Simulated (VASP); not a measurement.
Crystal: MnS.

```
CELL_PARAMETERS angstrom
3.09904 0.00000 0.00000
0.00000 3.09904 0.00000
0.00000 0.00000 3.09904
ATOMIC_POSITIONS crystal
Mn 0.50000 0.50000 0.50000
S 0.00000 0.00000 0.00000
```

Base run:

* Program: VASP 6.6.1
* Functional: PBEsol
* Dispersion: D3(BJ)
* Potentials or basis: VASP PAW PBE potentials, release 64 (Mn_pv, S)
* Cutoff: 500 eV
* k mesh: 9 × 9 × 9
* Occupations: fermi-dirac, width 0.05 eV
* Spin: collinear spin, ferromagnetic start
* Starting moments: [2.8, 0.0] μB

Its results: pressure -16.4 GPa; net moment 3.31 μB per cell; site moments Mn +3.32; S -0.12 μB.

The run is repeated on the same cell with these changes: hubbard terms from none to Mn d U = 6.0 eV. What comes out?

Pressure 12.5 GPa; net moment 4.88 μB per cell; site moments Mn +4.58; S +0.06 μB.

Caveats: three body term missing; the PAW data sets were made with another functional, which shifts forces and pressure a little; a cell with one magnetic atom can't hold antiferromagnetic order, which such compounds often take; the cell stands under tension (at least some runs); the cell stands under pressure (at least some runs).

Wall-clock times with 2 atoms in the input: PBEsol+D3(BJ) single point, 13 s; PBEsol+D3(BJ)+U single point, 36 s. They ran on one MPI rank of Intel Xeon 8481C. Launch command: `mpirun -np 1 vasp_std > vasp.out`. This isn't a like-for-like benchmark. The hosts were shared, so the times are rough.
